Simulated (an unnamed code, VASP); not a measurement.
**MgS5 in VASP and in the unnamed code**

File INCAR:

```
  ALGO = Normal
  EDIFF = 1E-6
  EDIFFG = -0.04
  ENCUT = 600
  GGA = PE
  IBRION = 2
  ISIF = 3
  ISMEAR = 0
  LASPH = True
  LCHARG = False
  LREAL = False
  LWAVE = False
  NELM = 100
  NSW = 90
  PREC = Accurate
  SIGMA = 0.1
```

File KPOINTS:

```
k-points
0
Gamma
  3 3 4
```

Contents of POSCAR:

```
MgS5
1.0
    5.9206488400      0.0000000000      0.0000000000
   -2.9603244200      5.1274323000      0.0000000000
    0.0000000000      0.0000000000      5.5032264100
Mg S
1 5
Direct
    0.0000000000      0.0000000000      0.0000000000
    0.0000000000      0.6807405900      0.5000000000
    0.6807405900      0.0000000000      0.5000000000
    0.3192594100      0.3192594100      0.5000000000
    0.6666666700      0.3333333300      0.0000000000
    0.3333333300      0.6666666700      0.0000000000
```

Input for the unnamed code:

```yaml
crystal:
  lattice:
    - [5.92064884, 0.0, 0.0]
    - [-2.96032442, 5.1274323, 0.0]
    - [0.0, 0.0, 5.50322641]
  atoms:
    - { symbol: Mg, position: [0.0, 0.0, 0.0] }
    - { symbol: S, position: [0.0, 0.68074059, 0.5] }
    - { symbol: S, position: [0.68074059, 0.0, 0.5] }
    - { symbol: S, position: [0.31925941, 0.31925941, 0.5] }
    - { symbol: S, position: [0.66666667, 0.33333333, 0.0] }
    - { symbol: S, position: [0.33333333, 0.66666667, 0.0] }
basis:
  ecutwfc: 420
kpoints:
  mp_grid: { grid: [3, 3, 4] }
hamiltonian:
  xc: pbe
scf:
  occupations: { method: gaussian, width: 0.1 }
  lower_state_search: "off"
output:
  forces: true
  stress: true
  eigenvalues: true
relax:
  adjacent_minimum: "off"
  f_tol: 0.04
  max_steps: 70
  cell: { stress_tol: 0.4 }
```

Change from the starting cell: species swapped into the Mg5Zn type (P-62m, No. 189).

Alike in both runs: task relaxation of cell and atoms; functional PBE; k mesh 3 × 3 × 4; occupations gaussian, width 0.1 eV; no spin polarisation.

|  | VASP | unnamed code |
| --- | --- | --- |
| version | VASP 6.6.1 | unnamed code |
| potentials or method | VASP PAW PBE potentials, release 64 (Mg, S), cutoff 600 eV | scalar-relativistic, plane waves, PAW |
| valence electrons in the cell | 32 | 40 |

```csv
,VASP,unnamed code,unnamed code less VASP
"gap on the k mesh at the Fermi level, each at its own relaxed structure (eV)",none,none,-
relaxed volume (Å³/atom),22.88,23.92,+1.033
relaxed length of the cell vector where the two differ most in proportion (Å),7.251,7.568,+0.3172
```

A gap of «none» marks a metal or a gap that the smearing closes. VASP's potentials hold 32 valence electrons a cell and the unnamed code's 40, so a difference there can come from the potentials and not from the codes.

The k mesh is coarse, so the values compare programs but aren't converged. Noted on VASP's run: the volume moved by over 15 %.

Time and hardware:

|  | VASP | unnamed code |
| --- | --- | --- |
| wall time | not given | 78 s |
| run on | 1 core | 1 thread |
| processor | Intel Xeon 6975P-C (Granite Rapids) | Arm Neoverse V1 |
| launch command | `mpirun -np 1 vasp_std > vasp.out` | `dft run input.yaml --threads 1 --pin off --max-ram 2560MiB --backend cpu --events-out ev --progress --plain --runs-dir out` |

Each run was timed once on a shared host, so it is rough. The unnamed code's time covers its whole relaxation, of 20 steps. The unnamed code was a development build.
